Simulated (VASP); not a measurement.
## Sb: electric field gradients with PBEsol

Sb:

```xyz
1
Lattice="3.1916 0.0000 0.0000 0.0000 3.1916 0.0000 0.0000 0.0000 3.1600" Properties=species:S:1:pos:R:3 pbc="T T T"
Sb    0.0000    0.0000    0.0000
```

This cell differs from its parent crystal: equal xx and yy strain of +1 %.

```
Program                : VASP 6.6.1
Task                   : electric field gradients
Functional             : PBEsol
Potentials or basis    : VASP PAW PBE potentials, release 64 (Sb)
Cutoff                 : 400 eV
k mesh                 : 12 × 12 × 12
Occupations            : fermi-dirac, width 0.08 eV
Spin                   : no spin polarisation
Dipole correction      : no
Further INCAR settings : ALGO = Normal; EDIFF = 1e-08; NBANDS = 8
```

The pressure is -5.3 GPa, the band gap on the k mesh is zero (an odd number of electrons rules out a gap without spin polarisation) and the largest electric field gradient by atom is Sb +0.4 V/Å².

Stress tensor (GPa, compression positive):
```
-5.55  0.00  0.00
 0.00 -5.55  0.00
 0.00  0.00 -4.92
```

Levels at points of the mesh, in eV from the Fermi level:
| k point | band 1 | band 2 | band 3 | band 4 | band 5 | band 6 |
| --- | --- | --- | --- | --- | --- | --- |
| (0.00, 0.00, 0.00) | -11.90 | 2.93 | 2.93 | 3.19 | 6.76 | 6.86 |
| (0.50, 0.00, 0.00) | -9.78 | -5.14 | 4.66 | 4.93 | 8.79 | 10.28 |
| (0.50, 0.50, 0.00) | -7.57 | -3.28 | -3.28 | 2.32 | 6.66 | 12.29 |
| (0.00, 0.00, 0.50) | -9.66 | -5.16 | 4.76 | 4.76 | 8.80 | 10.16 |
| (0.50, 0.00, 0.50) | -7.44 | -3.32 | -3.19 | 2.34 | 6.49 | 12.21 |
| (0.50, 0.50, 0.50) | -5.02 | -1.61 | -1.47 | -1.47 | 4.83 | 4.83 |

Electric field gradients, principal values (V/Å²):
```tsv
atom	least	middle	greatest (by size)
1 Sb	-0.206	-0.206	0.411
```

Run time: 14 s on 1 thread of Intel Xeon 8481C, on a shared host, peak memory 0.16 GiB.

Caveat: the cell differs from its parent crystal (equal xx and yy strain of +1 %); the cell stands under tension; without QUAD_EFG the Cq values of the log hold for a quadrupole moment of 1 mb, not for the nuclei; the PAW data sets were made with another functional, which shifts forces and pressure a little; spin-orbit coupling is left out, which moves the levels of the heavy elements; an odd number of electrons without spin polarisation forces a metal; a magnetic or distorted state may lie lower.
